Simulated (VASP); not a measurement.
Here is a VASP 6.6.1 calculation.

Contents of INCAR:

```
PREC     = Accurate       # precision mode
ENCUT    = 700            # plane-wave cutoff, eV
EDIFF    = 1E-6           # SCF threshold, eV
ISMEAR   = 0              # smearing method
SIGMA    = 0.05           # smearing width, eV
LREAL    = F              # projectors in reciprocal space
LASPH    = T              # aspherical terms in the spheres
NELM     = 200            # most SCF steps
ALGO     = Normal         # electronic algorithm
ISIF     = 2              # what is computed and relaxed
LWAVE    = F              # write WAVECAR
LCHARG   = F              # write CHGCAR
ISPIN    = 2              # spin polarisation
MAGMOM   = 2 -2 0 0       # initial moments
LORBIT   = 11             # projections on sites
LMAXMIX  = 4              # l up to which the mixer works
LDAU     = T              # DFT+U
LDAUTYPE = 1            
LDAUL    = 2 -1           # shell
LDAUU    = 8 0            # U, eV
LDAUJ    = 0.5 0        
LDAUPRINT= 1            
GGA      = PS             # functional
NBANDS   = 30             # bands
GGA_COMPAT= F
```

The input KPOINTS:

```
Automatic mesh
0
Gamma
  7 7 7
```

POSCAR

```
TaN
1.0
    2.9380011100      0.0000000000      0.0000000000
   -2.9380011000      5.0887672000      0.0000000000
    0.0000000000      0.0000000000      2.8830022100
Ta N
2 2
Direct
    0.3333333333      0.3333333334      0.5000000000
    0.3333333333      0.8333333333      0.5000000000
    0.0000000000      0.0000000000      0.0000000000
    0.0000000000      0.5000000000      0.0000000000
```

Potentials or basis: VASP PAW PBE potentials, release 64 (Ta_sv_GW, N).

Launch:

```sh
$ cat potpaw_PBE.64/Ta_sv_GW/POTCAR potpaw_PBE.64/N/POTCAR > POTCAR
$ mpirun -np 1 vasp_std > vasp.out
```

**Question.** Predict the band gap on the k mesh.

**Answer.** 0.02 eV.

**Question.** Predict the largest force.

**Answer.** 0.007 eV/Å.

**Question.** Predict the net moment.

**Answer.** 0.00 μB per cell.

Forces on the atoms (eV/Å):
```
Ta   0.000 -0.007  0.000
Ta   0.000 -0.007  0.000
N    0.000  0.007  0.000
N    0.000  0.007  0.000
```

Caveat: the PAW data sets were made with another functional, which shifts forces and pressure a little; spin-orbit coupling is left out, which moves the levels of the heavy elements. A k mesh can miss the band edges.

The PBEsol+U single point behind this (4 atoms in its input) needed 4.2 min on one MPI rank of Intel Xeon Platinum 8375C (Ice Lake). The host was shared, so the time is rough.
